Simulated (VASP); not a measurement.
# Ga2BAs3: single point with PBE

Ga2BAs3:

```
Ga B As
1.0
     5.17393    0.00000    0.00000
    -2.58696    4.48075    0.00000
     0.00000    0.00000    5.45892
Ga B As
2 1 3
Direct
  0.33333 0.66667 0.48016
  0.66667 0.33333 0.51984
  0.00000 0.00000 0.50000
  0.50000 0.50000 0.00000
  0.50000 0.00000 0.00000
  0.00000 0.50000 0.00000
```

The cell was generated, and may not be a known phase.

* Program: VASP 6.6.1
* Task: single point
* Functional: PBE
* Potentials or basis: VASP PAW PBE potentials, release 64 (Ga_d, B, As)
* Cutoff: 500 eV
* k mesh: 4 × 4 × 3
* Occupations: gaussian, width 0.2 eV
* Spin: no spin polarisation

```yaml
Pressure: 0.0 GPa
Band_gap_on_the_k_mesh: zero (bands 22 and 23 overlap by 0.63 eV)
```

Stress tensor (GPa, compression positive):
```
-0.03  0.00  0.00
 0.00 -0.03  0.00
 0.00  0.00  0.15
```

Levels at points of the mesh, in eV from the Fermi level:
```
           k point  band 18  band 19  band 20  band 21  band 22  band 23  band 24  band 25  band 26  band 27
(0.00, 0.00, 0.00)    -3.95    -3.14    -1.28    -0.10    -0.10     0.25     0.25     0.61     0.61     1.40
(0.50, 0.00, 0.00)    -3.08    -2.87    -1.73    -0.22    -0.20    -0.03     0.26     0.28     0.75     2.37
```

It took 44 s on 1 thread of Intel(R) Xeon(R) Processor (Emerald Rapids), on a shared host, peak memory 0.25 GiB.

Caveat: the k points lie up to 0.38 Å⁻¹ apart, too coarse for converged energies and pressures of a metal; semilocal functionals underestimate gaps, and a narrow one can read as zero.
